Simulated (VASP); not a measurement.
# Ta in VASP: a series of runs

Ta is run at these levels: PBEsol; tasks: single point.

Everything below comes from runs of VASP 6.6.1. Logs are shortened: lines on timing, memory, paths and dates and some standing lists are left out, and cuts for length are marked.

**1. The cell of the first run**

It takes space group I4/mmm (No. 139, tetragonal). The conventional cell has a = 3.303 Å, b = 3.303 Å, c = 3.270 Å, α = 90.00°, β = 90.00°, γ = 90.00°. Ta (site symmetry 4/mmm) has 14 Ta at 2.85 to 3.30 Å within 3.8 Å.

**2. Single point, PBEsol (zz strain of -1 %)**

Contents of INCAR:

```
SYSTEM = Ta
PREC = Accurate
ENCUT = 500
EDIFF = 1E-6
ISMEAR = -1
SIGMA = 0.05
LREAL = .False.
LASPH = .True.
NELM = 120
ALGO = Normal
ISIF = 2
LWAVE = .False.
LCHARG = .False.
GGA = PS
NBANDS = 12
GGA_COMPAT = .False.
```

Contents of KPOINTS:

```
Automatic mesh
0
Gamma
  15 15 15
  0 0 0
```

Contents of POSCAR:

```
Ta
1.0
   -1.6512800000      1.6512800000      1.6347672000
    1.6512800000     -1.6512800000      1.6347672000
    1.6512800000      1.6512800000     -1.6347672000
Ta
1
Direct
    0.0000000000      0.0000000000      0.0000000000
```

Potentials or basis: VASP PAW PBE potentials, release 64 (Ta_pv).

Command:

```sh
> cat potpaw_PBE.64/Ta_pv/POTCAR > POTCAR
> mpirun -np 1 vasp_std > vasp.out
```

OUTCAR:

```text
SYSTEM = Ta
   PREC = Accurate
   ENCUT = 500
   EDIFF = 1E-6
   ISMEAR = -1
   LREAL = .False.
   LASPH = .True.
   NELM = 120
   ISIF = 2
   GGA = PS

 ion  position               nearest neighbor table
   1  0.000  0.000  0.000-

  LATTYP: Found a body centered tetragonal cell.
 ALAT       =     3.3025600000
 C/A-ratio  =     0.9900000000

  Lattice vectors:

 A1 = (  -1.6512800000,   1.6512800000,   1.6347672000)
 A2 = (   1.6512800000,  -1.6512800000,   1.6347672000)
 A3 = (   1.6512800000,   1.6512800000,  -1.6347672000)

Analysis of symmetry for initial positions (statically):
=====================================================================
 Subroutine PRICEL returns:
 Original cell was already a primitive cell.

 Routine SETGRP: Setting up the symmetry group for a
 body centered tetragonal supercell.

 Subroutine GETGRP returns: Found 16 space group operations
 (whereof 16 operations were pure point group operations)
 out of a pool of 16 trial point group operations.

The static configuration has the point symmetry D_4h.

Analysis of symmetry for dynamics (positions and initial velocities):
=====================================================================
 Subroutine PRICEL returns:
 Original cell was already a primitive cell.

 Routine SETGRP: Setting up the symmetry group for a
 body centered tetragonal supercell.

 Subroutine GETGRP returns: Found 16 space group operations
 (whereof 16 operations were pure point group operations)
 out of a pool of 16 trial point group operations.

The dynamic configuration has the point symmetry D_4h.

 Subroutine INISYM returns: Found 16 space group operations
 (whereof 16 operations are pure point group operations),
 and found     1 'primitive' translations

----------------------------------------------------------------------------------------

                                     Primitive cell

  volume of cell :      17.8302

  direct lattice vectors                    reciprocal lattice vectors
    -1.651280000  1.651280000  1.634767200     0.000000000  0.302795407  0.305853947
     1.651280000 -1.651280000  1.634767200     0.302795407  0.000000000  0.305853947
     1.651280000  1.651280000 -1.634767200     0.302795407  0.302795407  0.000000000

  length of vectors
     2.850599073  2.850599073  2.850599073     0.430385519  0.430385519  0.428217371

  position of ions in fractional coordinates (direct lattice)
     0.000000000  0.000000000  0.000000000

  ion indices of the primitive-cell ions
   primitive index   ion index
                 1           1

----------------------------------------------------------------------------------------

 KPOINTS: Automatic mesh

Automatic generation of k-mesh.
 Grid dimensions read from file:
 generate k-points for:   15   15   15

 Generating k-lattice:

  Cartesian coordinates                     Fractional coordinates (reciprocal lattice)
     0.000000000  0.020186360  0.020390263     0.066666667  0.000000000  0.000000000
     0.020186360  0.000000000  0.020390263     0.000000000  0.066666667  0.000000000
     0.020186360  0.020186360  0.000000000     0.000000000  0.000000000  0.066666667

  Length of vectors
     0.028692368  0.028692368  0.028547825

  Shift w.r.t. Gamma in fractional coordinates (k-lattice)
     0.000000000  0.000000000  0.000000000

 Subroutine IBZKPT returns following result:
 ===========================================

 Found    288 irreducible k-points:

 Following reciprocal coordinates:
            Coordinates               Weight
  0.000000  0.000000  0.000000      1.000000
  0.066667 -0.000000  0.000000      8.000000
  0.133333 -0.000000  0.000000      8.000000
  0.200000  0.000000  0.000000      8.000000
  0.266667 -0.000000  0.000000      8.000000
  0.333333 -0.000000  0.000000      8.000000
[... 16 lines left out ...]
  0.133333  0.133333  0.000000      8.000000
  0.200000  0.133333  0.000000     16.000000
 [... further k-points ...]
   k-points           NKPTS =    288   k-points in BZ     NKDIM =    288   number of bands    NBANDS=     12
   number of dos      NEDOS =    301   number of ions     NIONS =      1
   total plane-waves  NPLWV =  13824
   dimension x,y,z NGX =    24 NGY =   24 NGZ =   24
   dimension x,y,z NGXF=    48 NGYF=   48 NGZF=   48
   ions per type =               1
   NGX,Y,Z   is equivalent  to a cutoff of  14.00, 14.00, 14.00 a.u.
   NGXF,Y,Z  is equivalent  to a cutoff of  27.99, 27.99, 27.99 a.u.
 SYSTEM =  Ta
   PREC   = accura    normal or accurate (medium, high low for compatibility)
   ISTART =      0    job   : 0-new  1-cont  2-samecut
   ICHARG =      2    charge: 1-file 2-atom 10-const
   ISPIN  =      1    spin polarized calculation?
   LNONCOLLINEAR =      F non collinear calculations
   LSORBIT =      F    spin-orbit coupling
   LASPH  =      T    aspherical Exc in radial PAW
   ENCUT  =  500.0 eV  36.75 Ry    6.06 a.u.   5.20  5.20  5.20*2*pi/ulx,y,z
   NELM   =    120;   NELMIN=  2; NELMDL= -5     # of ELM steps
   EDIFF  = 0.1E-05   stopping-criterion for ELM
   LREAL  =      F    real-space projection
   EDIFFG = 0.1E-04   stopping-criterion for IOM
   NSW    =      0    number of steps for IOM
   IBRION =     -1    ionic relax: 0-MD 1-quasi-New 2-CG
   NFREE  =      0    steps in history (QN), initial steepest desc. (CG)
   ISIF   =      2    stress and relaxation
   ISYM   =      2    0-nonsym 1-usesym 2-fastsym
   POTIM  = 0.5000    time-step for ionic-motion
   TEBEG  =    0.0;   TEEND  =   0.0 temperature during run
   PSTRESS=    0.0 pullay stress
   NELECT =      11.0000    total number of electrons
   NUPDOWN=      -1.0000    fix difference up-down
   EMIN   =  10.00;   EMAX   =-10.00  energy-range for DOS
   EFERMI =   0.00;   METHOD = LEGACY
   ISMEAR =    -1;   SIGMA  =   0.05  broadening in eV -4-tet -1-fermi 0-gaus
   EFERMI_NEDOS =   21; number of points for ismear=-14 and -15
   IALGO  =     38    algorithm
   IMIX   =      4    mixing-type and parameters
     AMIX     =   0.40;   BMIX     =  1.00
     AMIX_MAG =   1.60;   BMIX_MAG =  1.00
  volume/ion in A,a.u.               =      17.83       120.32
  Fermi-wavevector in a.u.,A,eV,Ry     =   1.393649  2.633614 26.426002  1.942256
  Thomas-Fermi vector in A             =   2.517274
   LORBIT       =      0    0 simple, 1 ext, 2 COOP (PROOUT), +10 PAW based schemes
   GGA     = PS    functional components
   LHFCALC =     F    Hartree Fock is set to
   AEXX    =    0.0000 exact exchange contribution
   IVDW    =     0    specifies the selected vdW correction
   LEPSILON=     F    determine dielectric tensor
   LRPA    =     F    only Hartree local field effects (RPA)
 non-spin polarized calculation
  energy-cutoff  :      500.00
  volume of cell :       17.83
 maximum number of plane-waves:       470
 NGX is ok and might be reduce to    24

 number of electron      11.0000002 magnetization

 Free energy of the ion-electron system (eV)
  ---------------------------------------------------
  ext. energy  EPLUGINS =         0.00000000
  ---------------------------------------------------
  free energy    TOTEN  =       -12.55464112 eV

  energy without entropy =      -12.54466904  energy(sigma->0) =      -12.54965508

 E-fermi :   5.4022     XC(G=0): -12.7799

 val. band max:        5.3918380339   @ k =  -0.3333   0.3333   0.0000
 cond. band min:       5.4180642912   @ k =  -0.2000   0.2000   0.0667
 fundamental gap:      0.0262262573
 Fermi energy:         5.4022129277

 k-point     1 :       0.0000    0.0000    0.0000
  band No.  band energies     occupation
      1     -27.5809      2.00000
      2     -27.5809      2.00000
      3     -27.5783      2.00000
      4      -2.5658      2.00000
      5       6.0384      0.00001
      6       6.1680      0.00000
      7       6.1680      0.00000
      8       9.3390      0.00000
      9       9.5184      0.00000
     10      20.4304      0.00000
     11      20.4304      0.00000
     12      20.6152      0.00000

 k-point     2 :       0.0667   -0.0000    0.0000
  band No.  band energies     occupation
      1     -27.6372      2.00000
      2     -27.5987      2.00000
      3     -27.5801      2.00000
      4      -2.3634      2.00000
      5       5.9596      0.00003
      6       6.1269      0.00000
      7       6.3123      0.00000
      8       9.2290      0.00000
      9       9.4202      0.00000
     10      20.1024      0.00000
     11      20.6845      0.00000
     12      20.7854      0.00000

 k-point     3 :       0.1333   -0.0000    0.0000
  band No.  band energies     occupation
      1     -27.7973      2.00000
      2     -27.6487      2.00000
      3     -27.5815      2.00000
      4      -1.7873      2.00000
      5       5.6162      0.02729
      6       5.9432      0.00004
      7       6.8893      0.00000
      8       8.8871      0.00000
      9       9.4173      0.00000
     10      20.1015      0.00000
     11      21.1101      0.00000
     12      21.8006      0.00000

 k-point     4 :       0.2000    0.0000    0.0000
  band No.  band energies     occupation
      1     -28.0264      2.00000
      2     -27.7215      2.00000
      3     -27.5835      2.00000
      4      -0.9387      2.00000
      5       5.1492      1.98740
      6       5.5759      0.06016
      7       7.8342      0.00000
      8       8.7720      0.00000
      9       9.4923      0.00000
     10      20.0992      0.00000
     11      21.2238      0.00000
     12      23.0654      0.00000

 k-point     5 :       0.2667   -0.0000    0.0000
  band No.  band energies     occupation
      1     -28.2801      2.00000
      2     -27.8039      2.00000
      3     -27.5859      2.00000
      4      -0.0190      2.00000
      5       4.6686      2.00000
      6       5.2700      1.86740
      7       8.9560      0.00000
      8       9.0904      0.00000
      9       9.6540      0.00000
     10      20.0912      0.00000
     11      20.4435      0.00000
     12      22.0015      0.00000
[... 228 lines left out ...]
      1     -27.7480      2.00000
      2     -27.6162      2.00000
      3     -27.5940      2.00000
      4      -1.9773      2.00000
      5       5.7988      0.00072
      6       5.9073      0.00008
      7       6.7549      0.00000
      8       8.8435      0.00000
      9       9.5203      0.00000
     10      20.1018      0.00000
     11      20.9486      0.00000
     12      21.6103      0.00000

 k-point    22 :      -0.0667    0.0667    0.0000
  band No.  band energies     occupation
      1     -27.6386      2.00000
      2     -27.5956      2.00000
      3     -27.5810      2.00000
      4      -2.3656      2.00000
      5       6.0048      0.00001
      6       6.0402      0.00001
      7       6.3647      0.00000
      8       9.1304      0.00000
      9       9.5137      0.00000
     10      20.1024      0.00000
     11      20.6128      0.00000
     12      20.9579      0.00000

 k-point    23 :       0.1333    0.1333    0.0000
  band No.  band energies     occupation
      1     -28.1305      2.00000
      2     -27.7287      2.00000
      3     -27.6347      2.00000
      4      -0.4394      2.00000
      5       5.0848      1.99651
      6       5.1374      1.99002
      7       8.4333      0.00000
      8       8.5188      0.00000
      9       9.8550      0.00000
     10      20.0971      0.00000
     11      22.0476      0.00000
     12      22.0906      0.00000

 k-point    24 :       0.2000    0.1333    0.0000
  band No.  band energies     occupation
      1     -28.3329      2.00000
      2     -27.8194      2.00000
      3     -27.6502      2.00000
      4       0.4779      2.00000
      5       4.6261      2.00000
      6       4.8557      1.99996
      7       8.4992      0.00000
      8       9.8307      0.00000
      9      10.1300      0.00000
     10      20.0734      0.00000
     11      20.5978      0.00000
     12      22.1240      0.00000

 [... further k-points ...]

------------------------ aborting loop because EDIFF is reached ----------------------------------------

  FORCE on cell =-STRESS in cart. coord.  units (eV):
  Direction    XX          YY          ZZ          XY          YZ          ZX
  --------------------------------------------------------------------------------------
  -------------------------------------------------------------------------------------
  Total       -0.2572587     -0.2572587     -0.1272762      0.0000000      0.0000000      0.0000000
  in kB      -23.1165618    -23.1165618    -11.4366921      0.0000000      0.0000000      0.0000000
  external PRESSURE =     -19.2232719 kB  Pullay stress =       0.0000000 kB

 VOLUME and BASIS-vectors are now :
 -----------------------------------------------------------------------------
  energy-cutoff  :      500.00
  volume of cell :       17.83
      direct lattice vectors                 reciprocal lattice vectors
    -1.651280000  1.651280000  1.634767200     0.000000000  0.302795407  0.305853947
     1.651280000 -1.651280000  1.634767200     0.302795407  0.000000000  0.305853947
     1.651280000  1.651280000 -1.634767200     0.302795407  0.302795407  0.000000000

 POSITION                                       TOTAL-FORCE (eV/Angst)
 -----------------------------------------------------------------------------------
      0.00000      0.00000      0.00000        -0.000000      0.000000      0.000000
 -----------------------------------------------------------------------------------
    total drift:                                0.000000     -0.000000     -0.000000

  FREE ENERGIE OF THE ION-ELECTRON SYSTEM (eV)
  ---------------------------------------------------
  free  energy   TOTEN  =       -12.5546411179 eV

  energy  without entropy=      -12.5446690411  energy(sigma->0) =      -12.54965508
```

Wall time 29 s (1 thread of Intel Xeon 8481C, shared host); peak memory 0.18 GiB.

Results:

```
Free energy            : -12.5546 eV
Pressure               : -1.9 GPa
Band gap on the k mesh : zero (an odd number of electrons rules out a gap without spin polarisation)
```

Stress tensor (GPa, compression positive):
```
-2.31  0.00  0.00
 0.00 -2.31  0.00
 0.00  0.00 -1.14
```

Levels at points of the mesh, in eV from the Fermi level:
| k point | band 3 | band 4 | band 5 | band 6 | band 7 | band 8 |
| --- | --- | --- | --- | --- | --- | --- |
| (0.00, 0.00, 0.00) | -32.98 | -7.97 | 0.64 | 0.77 | 0.77 | 3.94 |

Caveat: the cell differs from its parent crystal (zz strain of -1 %); the PAW data sets were made with another functional, which shifts forces and pressure a little; spin-orbit coupling is left out, which moves the levels of the heavy elements.

**3. Single point, PBEsol (zz strain of +1 %)**

Contents of INCAR:

```
PREC = Accurate
ENCUT = 500
EDIFF = 1E-6
ISMEAR = -1
SIGMA = 0.05
LREAL = F
LASPH = T
NELM = 120
ALGO = Normal
ISIF = 2
LWAVE = F
LCHARG = F
GGA = PS
NBANDS = 12
GGA_COMPAT = F
```

Contents of KPOINTS:

```
regular mesh
0
Gamma
  15 15 15
```

Contents of POSCAR:

```
Ta
1.0
   -1.6512800000      1.6512800000      1.6677928000
    1.6512800000     -1.6512800000      1.6677928000
    1.6512800000      1.6512800000     -1.6677928000
Ta
1
Direct
    0.0000000000      0.0000000000      0.0000000000
```

Potentials or basis: VASP PAW PBE potentials, release 64 (Ta_pv).

Command:

```sh
> cat potpaw_PBE.64/Ta_pv/POTCAR > POTCAR
> mpirun -np 1 vasp_std > vasp.out
```

Run time: 39 s. Hardware: 1 thread of Intel Xeon 8481C, shared host; peak memory 0.18 GiB.

Results (log left out):

* Free energy: -12.5460 eV
* Pressure: -5.8 GPa
* Band gap on the k mesh: zero (an odd number of electrons rules out a gap without spin polarisation)

Stress tensor (GPa, compression positive):
```
-5.41  0.00  0.00
 0.00 -5.41  0.00
 0.00  0.00 -6.51
```

Levels at points of the mesh, in eV from the Fermi level:
| k point | band 2 | band 3 | band 4 | band 5 | band 6 | band 7 | band 8 | band 9 |
| --- | --- | --- | --- | --- | --- | --- | --- | --- |
| (0.00, 0.00, 0.00) | -33.06 | -33.06 | -7.89 | 0.68 | 0.68 | 0.81 | 3.87 | 4.04 |

Caveat: the cell differs from its parent crystal (zz strain of +1 %); the cell stands under tension; the PAW data sets were made with another functional, which shifts forces and pressure a little; spin-orbit coupling is left out, which moves the levels of the heavy elements.

**4. Single point, PBEsol (equal xy, yz and zx shear strains of -1 %)**

Contents of INCAR:

```
SYSTEM = Ta
PREC     = Accurate       ! precision mode
ENCUT    = 500            ! plane-wave cutoff, eV
EDIFF    = 1E-6           ! SCF threshold, eV
ISMEAR   = -1             ! smearing method
SIGMA    = 0.05           ! smearing width, eV
LREAL    = .False.        ! projectors in reciprocal space
LASPH    = .True.         ! aspherical terms in the spheres
NELM     = 120            ! most SCF steps
ALGO     = Normal         ! electronic algorithm
ISIF     = 2              ! what is computed and relaxed
LWAVE    = .False.        ! write WAVECAR
LCHARG   = .False.        ! write CHGCAR
GGA      = PS             ! functional
NBANDS   = 12             ! bands
GGA_COMPAT= .False.
```

Contents of KPOINTS:

```
regular mesh
0
Gamma
  15 15 15
  0 0 0
```

Contents of POSCAR:

```
Ta
1.0
   -1.6677928000      1.6512800000      1.6512800000
    1.6512800000     -1.6677928000      1.6512800000
    1.6512800000      1.6512800000     -1.6677928000
Ta
1
Direct
    0.0000000000      0.0000000000      0.0000000000
```

Command:

```sh
> cat potpaw_PBE.64/Ta_pv/POTCAR > POTCAR
> mpirun -np 1 vasp_std > vasp.out
```

It took 34 s on 1 thread of Intel Xeon 8481C, shared host; peak memory 0.19 GiB.

The run converged. Its results:

* Free energy: -12.5507 eV
* Pressure: -3.9 GPa
* Band gap on the k mesh: zero (an odd number of electrons rules out a gap without spin polarisation)

Stress tensor (GPa, compression positive):
```
-3.86  0.69  0.69
 0.69 -3.86  0.69
 0.69  0.69 -3.86
```

Levels at points of the mesh, in eV from the Fermi level:
| k point | band 2 | band 3 | band 4 | band 5 | band 6 | band 7 | band 8 | band 9 | band 10 | band 11 |
| --- | --- | --- | --- | --- | --- | --- | --- | --- | --- | --- |
| (0.00, 0.00, 0.00) | -33.04 | -32.99 | -7.93 | 0.56 | 0.80 | 0.80 | 4.00 | 4.00 | 14.85 | 15.14 |

Caveat: the cell differs from its parent crystal (equal xy, yz and zx shear strains of -1 %); the cell stands under tension; the PAW data sets were made with another functional, which shifts forces and pressure a little; spin-orbit coupling is left out, which moves the levels of the heavy elements.

**5. Summary**

```csv
cell,gap on the mesh (eV),pressure (GPa)
"a = 2.851 Å, angles 109.2, 109.2, 110.0°, 1 atom",none,-1.9
"a = 2.870 Å, angles 109.7, 109.7, 108.9°, 1 atom",none,-5.8
"a = 2.870 Å, angles 109.7°, 1 atom",none,-3.9
```

Alike in all rows: task single point; level PBEsol; potentials or basis VASP PAW PBE potentials, release 64 (Ta_pv); no spin polarisation; k mesh 15 × 15 × 15; cutoff (eV) 500; smearing fermi-dirac 0.05 eV.

Caveats: the PAW data sets were made with another functional, which shifts forces and pressure a little; spin-orbit coupling is left out, which moves the levels of the heavy elements; the cell stands under tension (at least some runs).

Total energies depend on the potentials used, so only differences within one code and one set of settings carry meaning.

The gap in the log of VASP goes by the Fermi energy; the results here count the filled bands.